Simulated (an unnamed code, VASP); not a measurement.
**Ta in VASP and in the unnamed code**

```
Ta
1.0
     2.87439    0.00000    0.00000
     0.00000    4.69385    0.00000
     0.00000    0.00000   24.48499
Ta
8
Direct
  0.33333 0.50000 0.30631
  0.66667 0.00000 0.36165
  0.00000 0.50000 0.41699
  0.33333 0.00000 0.47233
  0.66667 0.50000 0.52767
  0.00000 0.00000 0.58301
  0.33333 0.50000 0.63835
  0.66667 0.00000 0.69369
```

Alike in both runs: task single point; functional LDA; k mesh 12 × 8 × 1; occupations gaussian, width 0.1 eV; no spin polarisation.

```csv
,VASP,unnamed code
version,VASP 6.6.1,unnamed code
potentials or method,"VASP PAW LDA potentials, release 64 (Ta_pv)","scalar-relativistic, plane waves, PAW"
plane-wave cutoff (eV),520,420
valence electrons in the cell,88,104
```

VASP gave:

* gap on the k mesh at the Fermi level (eV): none
* rms of the force components (eV/Å): 0.611

Problem. Estimate the unnamed code's values.

Solution. gap on the k mesh at the Fermi level (eV): none; rms of the force components (eV/Å): 0.619.

LDA's correlation is that of Perdew and Zunger in VASP and of Perdew and Wang (1992) in the unnamed code. Atom by atom the forces differ by 0.012 eV/Å (rms over components). A gap of «none» marks a metal or a gap that the smearing closes. VASP's potentials hold 88 valence electrons a cell and the unnamed code's 104, so a difference there can come from the potentials and not from the codes. The unnamed code's warnings: xc potential rough in thin density.

Spin-orbit coupling is off throughout.

Time and hardware:

|  | VASP | unnamed code |
| --- | --- | --- |
| wall time | not given | 21 s |
| run on | 1 core | 4 threads |
| processor | Intel Xeon Platinum 8259CL (Skylake/Cascade Lake) | Intel Xeon Platinum 8375C (Ice Lake) |
| launch command | `mpirun -np 1 vasp_std > vasp.out` | `dft run input.yaml --threads 4 --pin off --max-ram 9216MiB --backend cpu --events-out ev --progress --plain --runs-dir out` |

Each time is that of a single run on a shared host, so it is rough. A run may also have computed things that aren't shown. The unnamed code was a development build. These times show the scale of the cost.
